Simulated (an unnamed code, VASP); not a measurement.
YTe in VASP and in the unnamed code

```
Y Te
1.0
     0.00000    3.00179    3.04750
     3.04750    0.00000    3.04750
     3.04750    3.00179    0.00000
Y Te
1 1
Direct
  0.00000 0.00000 0.00000
  0.50000 0.50000 0.50000
```

Change from the starting cell: strain -0.0150 x Voigt [0, 1, 0, 0, 0, 0].

Alike in both runs: task single point; functional r2SCAN; k mesh 14 × 14 × 14; occupations gaussian, width 0.15 eV; no spin polarisation.

```csv
,VASP,unnamed code
version,VASP 6.6.1,unnamed code
potentials or method,"VASP PAW PBE potentials, release 64 (Y_sv, Te)","scalar-relativistic, plane waves, PAW"
plane-wave cutoff (eV),520,500
valence electrons in the cell,17,27
```

```csv
,VASP,unnamed code,unnamed code less VASP
gap on the k mesh at the Fermi level (eV),none,none,-
pressure (GPa),3.7,3.7,-0.01
"traceless stress, the component that is largest in VASP (GPa)",1.89,1.90,+0.009
```

VASP's potentials were made for PBE, not for r2SCAN. A gap of «none» marks a metal or a gap that the smearing closes. With one functional, cell and mesh, what is left measures potentials, basis and numerics. VASP's potentials hold 17 valence electrons a cell and the unnamed code's 27, so a difference there can come from the potentials and not from the codes.

Neither program's run includes spin-orbit coupling.

How long it took:

- unnamed code: 38 s of wall time on 1 thread of an Arm Neoverse V2, started by `dft run input.yaml --threads 1 --pin off --max-ram 2560MiB --backend cpu --events-out ev --progress --plain --runs-dir out`.

Each run was timed once on a host shared with other jobs, which can slow it. A run may also have computed things that aren't shown. The unnamed code was a development build. These times show the scale of the cost.
